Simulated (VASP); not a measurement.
Set up this calculation in VASP 6.6.1, as the native input.

```yaml
Task: single point
Functional: HF
Potentials_or_basis: VASP PAW PBE potentials, release 64 (Ni, O)
Cutoff: 520 eV
k_mesh: 6 × 6 × 5
Occupations: fermi-dirac, width 0.05 eV
Spin: collinear spin, ferromagnetic start
Starting_moments: "[1.0, 0.0] μB"
Dipole_correction: no
Grid_for_exact_exchange_PRECFOCK: Normal
Further_INCAR_settings: ALGO = Normal; EDIFF = 1e-07; NBANDS = 19
Share_of_exact_exchange: 1
```

The system is NiO.

```xyz
2
Lattice="2.7831 0.0000 0.0000 -1.3915 2.4102 0.0000 0.0000 0.0000 2.7161" Properties=species:S:1:pos:R:3 pbc="T T T"
Ni    0.0000    0.0000    0.0000
O     1.3915    0.8034    1.3581
```

The input as run:

POSCAR

```
NiO
1.0
    2.7830607900      0.0000000000      0.0000000000
   -1.3915303900      2.4102013400      0.0000000000
    0.0000000000      0.0000000000      2.7161294400
Ni O
1 1
Direct
    0.0000000000      0.0000000000      0.0000000000
    0.6666666667      0.3333333333      0.5000000000
```

INCAR.step1

```
SYSTEM = NiO
PREC = Accurate ; ENCUT = 520
EDIFF = 1E-5 ; ISMEAR = -1
SIGMA = 0.05 ; LREAL = .False.
LASPH = .True. ; NELM = 150
ALGO = Normal ; ISIF = 2
LWAVE = .True. ; ISPIN = 2
MAGMOM = 1 0 ; LORBIT = 11
LMAXMIX = 4 ; NBANDS = 19
GGA = PE
```

INCAR.step2

```
SYSTEM = NiO
PREC = Accurate ; ENCUT = 520
EDIFF = 1E-7 ; ISMEAR = -1
SIGMA = 0.05 ; LREAL = .False.
LASPH = .True. ; NELM = 150
ALGO = Normal ; ISIF = 2
LWAVE = .False. ; LCHARG = .True.
ISPIN = 2 ; MAGMOM = 1 0
LORBIT = 11 ; LMAXMIX = 4
GGA = PE ; LHFCALC = .True.
AEXX = 1.0 ; ALDAC = 0.0
AGGAC = 0.0 ; PRECFOCK = Normal
LELF = .True. ; LVHAR = .True.
NBANDS = 19 ; ISTART = 1
```

KPOINTS

```
Automatic mesh
0
Gamma
  6 6 5
  0 0 0
```

Potentials or basis: VASP PAW PBE potentials, release 64 (Ni, O).

Run with:

```console
$ cat potpaw_PBE.64/Ni/POTCAR potpaw_PBE.64/O/POTCAR > POTCAR
$ cp INCAR.step1 INCAR
$ mpirun -np 1 vasp_std > vasp.out
$ cp INCAR.step2 INCAR
$ mpirun -np 1 vasp_std > vasp.out
```

Results of the run:

```
Pressure                                              : 17.8 GPa
Band gap on the k mesh                                : 11.70 eV
Net moment                                            : 2.00 μB per cell
Site moments                                          : Ni +1.87; O +0.12 μB
Valence electrons inside the program's atomic spheres : Ni 8.79; O 5.22
```

Caveat: the k points lie up to 0.46 Å⁻¹ apart; the PAW data sets were made with another functional, which shifts forces and pressure a little; a cell with one magnetic atom can't hold antiferromagnetic order, which such compounds often take.

Wall time 100 min on 1 thread of Oxide Virtual Turin-like Processor, with other jobs on the host, peak memory 0.13 GiB.
